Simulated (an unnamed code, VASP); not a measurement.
**SrLi2SnS4 in VASP and in the unnamed code**

```xyz
8
Lattice="-3.3163 3.3163 4.0141 3.3163 -3.3163 4.0141 3.3163 3.3163 -4.0141" Properties=species:S:1:pos:R:3 pbc="T T T"
Li    3.3163    0.0000    2.0070
Li    0.0000    3.3163    2.0070
Sr    0.0000    0.0000    4.0141
Sn    0.0000    0.0000    0.0000
S     1.3831    1.3831   -1.3771
S    -1.9332    1.9332    5.3912
S     1.9332    1.9332    2.6370
S     1.9332   -1.9332    5.3912
```

Alike in both runs: task single point; functional PBE; k mesh 4 × 4 × 4; no spin polarisation.

|  | VASP | unnamed code |
| --- | --- | --- |
| version | VASP 6.6.1 | unnamed code |
| potentials or method | VASP PAW PBE potentials, release 64 (Li_sv, Sr_sv, Sn_d, S) | plane waves, PAW |
| plane-wave cutoff (eV) | 520 | 420 |
| occupations | gaussian, width 0.01 eV | fixed |
| valence electrons in the cell | 54 | 54 |

```tsv
	VASP	unnamed code	unnamed code less VASP
gap on the k mesh at the Fermi level (eV)	2.56	2.55	-0.008
rms of the force components (eV/Å)	0.075	0.085	+0.0101
```

Atom by atom the forces differ by 0.010 eV/Å (rms over components).

Noted on VASP's run: the cutoff is under 1.25 times that of the potentials, so the pressure is a little rough.

Cost of the runs:

|  | VASP | unnamed code |
| --- | --- | --- |
| wall time | not given | 3.5 s |
| run on | 1 core | 2 threads |
| processor | virtual AMD Turin | Arm Neoverse V1 |
| launch command | `mpirun -np 1 vasp_std > vasp.out` | `dft run input.yaml --threads 2 --pin off --max-ram 3686MiB --backend cpu --events-out ev --progress --plain --runs-dir out` |

Each run was timed once on a shared host, so it is rough. A run may also have computed things that aren't shown. The unnamed code was a development build. These times show the scale of the cost.
